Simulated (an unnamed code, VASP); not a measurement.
**Na2F3: VASP beside the unnamed code**

```
Na F
1.0
     3.99797    0.00000    0.00000
    -1.99898    3.46234    0.00000
     0.00000    0.00000    4.88473
Na F
2 3
Direct
  0.33333 0.66667 0.22543
  0.66667 0.33333 0.77457
  0.00000 0.00000 0.00000
  0.33333 0.66667 0.70417
  0.66667 0.33333 0.29583
```

Alike in both runs: functional PBE; k mesh 12 × 12 × 6; occupations gaussian, width 0.1 eV; collinear spin.

The unnamed code relaxed the structure, and its values are those at the end. VASP's run is a single point on that final structure, the one shown.

|  | VASP | unnamed code |
| --- | --- | --- |
| version | VASP 6.6.1 | unnamed code |
| potentials or method | VASP PAW PBE potentials, release 64 (Na_pv, F) | scalar-relativistic, plane waves, PAW |
| plane-wave cutoff (eV) | 520 | 420 |
| valence electrons in the cell | 35 | 39 |

|  | VASP | unnamed code | unnamed code less VASP |
| --- | --- | --- | --- |
| gap on the k mesh at the Fermi level (eV) | none | none | - |
| pressure (GPa) | -0.2 | 0.0 | +0.23 |
| net moment per atom (μB) | 0.20 | 0.20 | 0.000 |
| size of the moment on the site where the two differ most (μB) | 0.38 | 0.43 | +0.044 |

Site moments also hang on the region over which each program counts them. A gap of «none» marks a metal or a gap that the smearing closes. VASP's potentials hold 35 valence electrons a cell and the unnamed code's 39, so a difference there can come from the potentials and not from the codes.

Cost of the runs:

|  | VASP | unnamed code |
| --- | --- | --- |
| wall time | not given | 184 s |
| run on | 1 core | 1 thread |
| processor | Intel Xeon Platinum 8259CL (Skylake/Cascade Lake) | AMD EPYC 9R45 (Zen 5) |
| launch command | `mpirun -np 1 vasp_std > vasp.out` | `dft run input.yaml --threads 1 --pin off --max-ram 2560MiB --backend cpu --events-out ev --progress --plain --runs-dir out` |

Each run was timed once on a shared host, so it is rough. The unnamed code's time covers its whole relaxation, of 25 steps. The unnamed code was a development build.
